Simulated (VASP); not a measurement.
# ZrV3 (P6_3/mmc) in VASP: single point with PBE

Aim: the single point of ZrV3 with PBE.

Everything below comes from runs of VASP 6.6.1. Logs are shortened: lines on timing, memory, paths and dates and some standing lists are left out, and cuts for length are marked.

### Step 1. The cell of the first run

Symmetry: P6_3/mmc, No. 194, hexagonal system. Conventional cell: a = 4.684 Å, b = 4.684 Å, c = 7.251 Å, α = 90.00°, β = 90.00°, γ = 120.00°. Zr (site symmetry -6m2) has 11 V at 2.56 to 2.91 Å within 3.4 Å. V (site symmetry -6m2) has 3 Zr at 2.70 Å and 14 V at 2.91 to 3.72 Å within 3.8 Å. V (site symmetry 3m) has 7 V at 2.13 to 3.09 Å and 4 Zr at 2.56 to 2.91 Å within 3.1 Å.

### Step 2. Single point, PBE

INCAR reads:

```
SYSTEM = ZrV3
ALGO     = Normal         ! electronic algorithm
EDIFF    = 1E-6           ! SCF threshold, eV
ENCUT    = 500            ! plane-wave cutoff, eV
GGA      = PE             ! functional
GGA_COMPAT= .FALSE.      
ISIF     = 2              ! what is computed and relaxed
ISMEAR   = 0              ! smearing method
LASPH    = .TRUE.         ! aspherical terms in the spheres
LCHARG   = .FALSE.        ! write CHGCAR
LREAL    = .FALSE.        ! projectors in reciprocal space
LWAVE    = .FALSE.        ! write WAVECAR
NBANDS   = 61             ! bands
NELM     = 120            ! most SCF steps
PREC     = Accurate       ! precision mode
SIGMA    = 0.1            ! smearing width, eV
```

KPOINTS reads:

```
k-points
0
G
  12 12 6
  0 0 0
```

POSCAR reads:

```
ZrV3
1.0
    4.6844221950      0.0000000000      0.0000000000
   -2.3422110975      4.0568286229      0.0000000000
    0.0000000000      0.0000000000      7.2513444852
Zr V
2 6
Direct
    0.3333333333      0.6666666667      0.2500000000
    0.6666666667      0.3333333333      0.7500000000
    0.0000000000      0.0000000000      0.2500000000
    0.0000000000      0.0000000000      0.7500000000
    0.3333333333      0.6666666667      0.6029108577
    0.6666666667      0.3333333333      0.1029108577
    0.3333333333      0.6666666667      0.8970891423
    0.6666666667      0.3333333333      0.3970891423
```

Potentials or basis: VASP PAW PBE potentials, release 64 (Zr_sv, V_sv).

The run is started by

```console
$ cat potpaw_PBE.64/Zr_sv/POTCAR potpaw_PBE.64/V_sv/POTCAR > POTCAR
$ mpirun -np 1 vasp_std > vasp.out
```

OUTCAR:

```text
SYSTEM = ZrV3
   EDIFF = 1E-6
   ENCUT = 500
   GGA = PE
   ISIF = 2
   ISMEAR = 0
   LASPH = .TRUE.
   LREAL = .FALSE.
   NELM = 120
   PREC = Accurate

 ion  position               nearest neighbor table
   1  0.333  0.667  0.250-   5 2.56   7 2.56   3 2.70   3 2.70   3 2.70   6 2.91   8 2.91   6 2.91
                             8 2.91   8 2.91   6 2.91
   2  0.667  0.333  0.750-   6 2.56   8 2.56   4 2.70   4 2.70   4 2.70   7 2.91   5 2.91   7 2.91
                             5 2.91   5 2.91   7 2.91
   3  0.000  0.000  0.250-   1 2.70   1 2.70   1 2.70   8 2.91   6 2.91   8 2.91   6 2.91   8 2.91
                             6 2.91
   4  0.000  0.000  0.750-   2 2.70   2 2.70   2 2.70   7 2.91   5 2.91   5 2.91   7 2.91   5 2.91
                             7 2.91
   5  0.333  0.667  0.603-   7 2.13   1 2.56   2 2.91   4 2.91   2 2.91   4 2.91   4 2.91   2 2.91

   6  0.667  0.333  0.103-   8 2.13   2 2.56   1 2.91   1 2.91   3 2.91   3 2.91   3 2.91   1 2.91

   7  0.333  0.667  0.897-   5 2.13   1 2.56   2 2.91   4 2.91   2 2.91   4 2.91   4 2.91   2 2.91

   8  0.667  0.333  0.397-   6 2.13   2 2.56   1 2.91   1 2.91   3 2.91   3 2.91   3 2.91   1 2.91

  LATTYP: Found a hexagonal cell.
 ALAT       =     4.6844221950
 C/A-ratio  =     1.5479698847

  Lattice vectors:

 A1 = (   4.6844221950,   0.0000000000,   0.0000000000)
 A2 = (  -2.3422110975,   4.0568286229,   0.0000000000)
 A3 = (   0.0000000000,   0.0000000000,   7.2513444852)

Analysis of symmetry for initial positions (statically):
=====================================================================
 Subroutine PRICEL returns:
 Original cell was already a primitive cell.

 Routine SETGRP: Setting up the symmetry group for a
 hexagonal supercell.

 Subroutine GETGRP returns: Found 24 space group operations
 (whereof 12 operations were pure point group operations)
 out of a pool of 24 trial point group operations.

The static configuration has the point symmetry D_3d.
 The point group associated with its full space group is D_6h.

Analysis of symmetry for dynamics (positions and initial velocities):
=====================================================================
 Subroutine PRICEL returns:
 Original cell was already a primitive cell.

 Routine SETGRP: Setting up the symmetry group for a
 hexagonal supercell.

 Subroutine GETGRP returns: Found 24 space group operations
 (whereof 12 operations were pure point group operations)
 out of a pool of 24 trial point group operations.

The dynamic configuration has the point symmetry D_3d.
 The point group associated with its full space group is D_6h.

 Subroutine INISYM returns: Found 24 space group operations
 (whereof 12 operations are pure point group operations),
 and found     1 'primitive' translations

----------------------------------------------------------------------------------------

                                     Primitive cell

  volume of cell :     137.8038

  direct lattice vectors                    reciprocal lattice vectors
     4.684422195  0.000000000  0.000000000     0.213473500  0.123248983  0.000000000
    -2.342211097  4.056828623  0.000000000     0.000000000  0.246497965  0.000000000
     0.000000000  0.000000000  7.251344485     0.000000000  0.000000000  0.137905460

  length of vectors
     4.684422195  4.684422195  7.251344485     0.246497965  0.246497965  0.137905460

  position of ions in fractional coordinates (direct lattice)
     0.333333333  0.666666667  0.250000000
     0.666666667  0.333333333  0.750000000
     0.000000000  0.000000000  0.250000000
     0.000000000  0.000000000  0.750000000
     0.333333333  0.666666667  0.602910858
     0.666666667  0.333333333  0.102910858
     0.333333333  0.666666667  0.897089142
     0.666666667  0.333333333  0.397089142

  ion indices of the primitive-cell ions
   primitive index   ion index
                 1           1
                 2           2
                 3           3
                 4           4
                 5           5
                 6           6
                 7           7
                 8           8

----------------------------------------------------------------------------------------

 KPOINTS: k-points

Automatic generation of k-mesh.
 Grid dimensions read from file:
 generate k-points for:   12   12    6

 Generating k-lattice:

  Cartesian coordinates                     Fractional coordinates (reciprocal lattice)
     0.017789458  0.010270749  0.000000000     0.083333333  0.000000000  0.000000000
     0.000000000  0.020541497  0.000000000     0.000000000  0.083333333  0.000000000
     0.000000000  0.000000000  0.022984243     0.000000000  0.000000000  0.166666667

  Length of vectors
     0.020541497  0.020541497  0.022984243

  Shift w.r.t. Gamma in fractional coordinates (k-lattice)
     0.000000000  0.000000000  0.000000000

 Subroutine IBZKPT returns following result:
 ===========================================

 Found     76 irreducible k-points:

 Following reciprocal coordinates:
            Coordinates               Weight
  0.000000  0.000000  0.000000      1.000000
  0.083333 -0.000000  0.000000      6.000000
  0.166667  0.000000  0.000000      6.000000
  0.250000  0.000000  0.000000      6.000000
  0.333333  0.000000  0.000000      6.000000
  0.416667 -0.000000  0.000000      6.000000
[... 16 lines left out ...]
  0.250000  0.000000  0.166667     12.000000
  0.333333  0.000000  0.166667     12.000000
 [... further k-points ...]
   k-points           NKPTS =     76   k-points in BZ     NKDIM =     76   number of bands    NBANDS=     61
   number of dos      NEDOS =    301   number of ions     NIONS =      8
   total plane-waves  NPLWV =  69984
   dimension x,y,z NGX =    36 NGY =   36 NGZ =   54
   dimension x,y,z NGXF=    72 NGYF=   72 NGZF=  108
   ions per type =               2   6
   NGX,Y,Z   is equivalent  to a cutoff of  12.78, 12.78, 12.38 a.u.
   NGXF,Y,Z  is equivalent  to a cutoff of  25.55, 25.55, 24.76 a.u.
 SYSTEM =  ZrV3
   PREC   = accura    normal or accurate (medium, high low for compatibility)
   ISTART =      0    job   : 0-new  1-cont  2-samecut
   ICHARG =      2    charge: 1-file 2-atom 10-const
   ISPIN  =      1    spin polarized calculation?
   LNONCOLLINEAR =      F non collinear calculations
   LSORBIT =      F    spin-orbit coupling
   LASPH  =      T    aspherical Exc in radial PAW
   ENCUT  =  500.0 eV  36.75 Ry    6.06 a.u.   8.54  8.54 13.22*2*pi/ulx,y,z
   NELM   =    120;   NELMIN=  2; NELMDL= -5     # of ELM steps
   EDIFF  = 0.1E-05   stopping-criterion for ELM
   LREAL  =      F    real-space projection
   EDIFFG = 0.1E-04   stopping-criterion for IOM
   NSW    =      0    number of steps for IOM
   IBRION =     -1    ionic relax: 0-MD 1-quasi-New 2-CG
   NFREE  =      0    steps in history (QN), initial steepest desc. (CG)
   ISIF   =      2    stress and relaxation
   ISYM   =      2    0-nonsym 1-usesym 2-fastsym
   POTIM  = 0.5000    time-step for ionic-motion
   TEBEG  =    0.0;   TEEND  =   0.0 temperature during run
   PSTRESS=    0.0 pullay stress
   NELECT =     102.0000    total number of electrons
   NUPDOWN=      -1.0000    fix difference up-down
   EMIN   =  10.00;   EMAX   =-10.00  energy-range for DOS
   EFERMI =   0.00;   METHOD = LEGACY
   ISMEAR =     0;   SIGMA  =   0.10  broadening in eV -4-tet -1-fermi 0-gaus
   EFERMI_NEDOS =   21; number of points for ismear=-14 and -15
   IALGO  =     38    algorithm
   IMIX   =      4    mixing-type and parameters
     AMIX     =   0.40;   BMIX     =  1.00
     AMIX_MAG =   1.60;   BMIX_MAG =  1.00
  volume/ion in A,a.u.               =      17.23       116.24
  Fermi-wavevector in a.u.,A,eV,Ry     =   1.480884  2.798466 29.837828  2.193018
  Thomas-Fermi vector in A             =   2.594863
   LORBIT       =      0    0 simple, 1 ext, 2 COOP (PROOUT), +10 PAW based schemes
   GGA     = PE    functional components
   LHFCALC =     F    Hartree Fock is set to
   AEXX    =    0.0000 exact exchange contribution
   IVDW    =     0    specifies the selected vdW correction
   LEPSILON=     F    determine dielectric tensor
   LRPA    =     F    only Hartree local field effects (RPA)
 non-spin polarized calculation
 Gauss-broadening in eV      SIGMA  =   0.10
  energy-cutoff  :      500.00
  volume of cell :      137.80
 maximum number of plane-waves:      3537
 NGX is ok and might be reduce to    36
   NGX = 17   NGY = 17   NGZ = 27

 number of electron     101.9999947 magnetization

 Free energy of the ion-electron system (eV)
  ---------------------------------------------------
  ext. energy  EPLUGINS =         0.00000000
  ---------------------------------------------------
  free energy    TOTEN  =       -65.75976443 eV

  energy without entropy =      -65.70118399  energy(sigma->0) =      -65.73047421

 E-fermi :   8.5695     XC(G=0): -11.7435

 val. band max:        8.5682984259   @ k =   0.1667   0.1667   0.0000
 cond. band min:       8.5702984199   @ k =   0.4167   0.0833   0.1667
 fundamental gap:      0.0019999940
 Fermi energy:         8.5695493437

 k-point     1 :       0.0000    0.0000    0.0000
  band No.  band energies     occupation
      1     -55.7793      2.00000
      2     -55.7781      2.00000
      3     -55.4214      2.00000
      4     -55.4060      2.00000
      5     -55.1178      2.00000
      6     -55.1017      2.00000
[... 53 lines left out ...]
     60      10.0390      0.00000
     61      10.0390      0.00000

 k-point     2 :       0.0833   -0.0000    0.0000
  band No.  band energies     occupation
      1     -55.7792      2.00000
      2     -55.7780      2.00000
      3     -55.4213      2.00000
      4     -55.4063      2.00000
      5     -55.1175      2.00000
      6     -55.1020      2.00000
[... 1397 lines left out ...]
     60       9.6999      0.00000
     61       9.8902      0.00000

 k-point    24 :       0.3333    0.0000    0.1667
  band No.  band energies     occupation
      1     -55.7780      2.00000
      2     -55.7771      2.00000
      3     -55.4186      2.00000
      4     -55.4108      2.00000
      5     -55.1137      2.00000
      6     -55.1057      2.00000
[... 53 lines left out ...]
     60       9.6642      0.00000
     61       9.9004      0.00000

 [... further k-points ...]

------------------------ aborting loop because EDIFF is reached ----------------------------------------

  FORCE on cell =-STRESS in cart. coord.  units (eV):
  Direction    XX          YY          ZZ          XY          YZ          ZX
  --------------------------------------------------------------------------------------
  -------------------------------------------------------------------------------------
  Total       -0.0993996     -0.0993996      0.4394194      0.0000000     -0.0000000      0.0000000
  in kB       -1.1556709     -1.1556709      5.1089134      0.0000000     -0.0000000      0.0000000
  external PRESSURE =       0.9325239 kB  Pullay stress =       0.0000000 kB

 VOLUME and BASIS-vectors are now :
 -----------------------------------------------------------------------------
  energy-cutoff  :      500.00
  volume of cell :      137.80
      direct lattice vectors                 reciprocal lattice vectors
     4.684422195  0.000000000  0.000000000     0.213473500  0.123248983  0.000000000
    -2.342211097  4.056828623  0.000000000     0.000000000  0.246497965  0.000000000
     0.000000000  0.000000000  7.251344485     0.000000000  0.000000000  0.137905460

 POSITION                                       TOTAL-FORCE (eV/Angst)
 -----------------------------------------------------------------------------------
     -0.00000      2.70455      1.81284         0.000000     -0.000000      0.000000
      2.34221      1.35228      5.43851         0.000000      0.000000      0.000000
      0.00000      0.00000      1.81284         0.000000      0.000000      0.000000
      0.00000      0.00000      5.43851         0.000000      0.000000      0.000000
     -0.00000      2.70455      4.37191        -0.000000     -0.000000     -0.144264
      2.34221      1.35228      0.74624         0.000000      0.000000     -0.144264
     -0.00000      2.70455      6.50510        -0.000000     -0.000000      0.144264
      2.34221      1.35228      2.87943        -0.000000      0.000000      0.144264
 -----------------------------------------------------------------------------------
    total drift:                               -0.000000      0.000000     -0.000000

  FREE ENERGIE OF THE ION-ELECTRON SYSTEM (eV)
  ---------------------------------------------------
  free  energy   TOTEN  =       -65.7597644262 eV

  energy  without entropy=      -65.7011839907  energy(sigma->0) =      -65.73047421
```

It took 25 min on 1 thread of Intel Xeon 8259CL, shared host; peak memory 0.56 GiB.

What came out:

```yaml
Free_energy: -65.7598 eV
Pressure: 0.1 GPa
Largest_force: 0.144 eV/Å
Band_gap_on_the_k_mesh: zero (bands 51 and 52 overlap by 0.91 eV)
```

Forces in eV/Å, atoms in the order of the input:
```
Zr   0.000  0.000  0.000
Zr   0.000  0.000  0.000
V    0.000  0.000  0.000
V    0.000  0.000  0.000
V    0.000  0.000 -0.144
V    0.000  0.000 -0.144
V    0.000  0.000  0.144
V    0.000  0.000  0.144
```

Levels at points of the mesh, in eV from the Fermi level:
```tsv
k point	band 47	band 48	band 49	band 50	band 51	band 52	band 53	band 54	band 55	band 56
(0.00, 0.00, 0.00)	-1.04	-0.93	-0.58	-0.58	0.54	0.54	0.66	0.66	0.72	0.72
(0.50, 0.00, 0.00)	-0.53	-0.42	-0.36	-0.17	-0.02	0.12	0.15	0.34	0.58	0.64
(0.00, 0.00, 0.50)	-0.73	-0.73	-0.73	-0.73	0.30	0.30	0.60	0.60	0.60	0.60
(0.50, 0.00, 0.50)	-0.67	-0.67	-0.43	-0.43	-0.07	-0.07	0.20	0.20	0.56	0.56
```
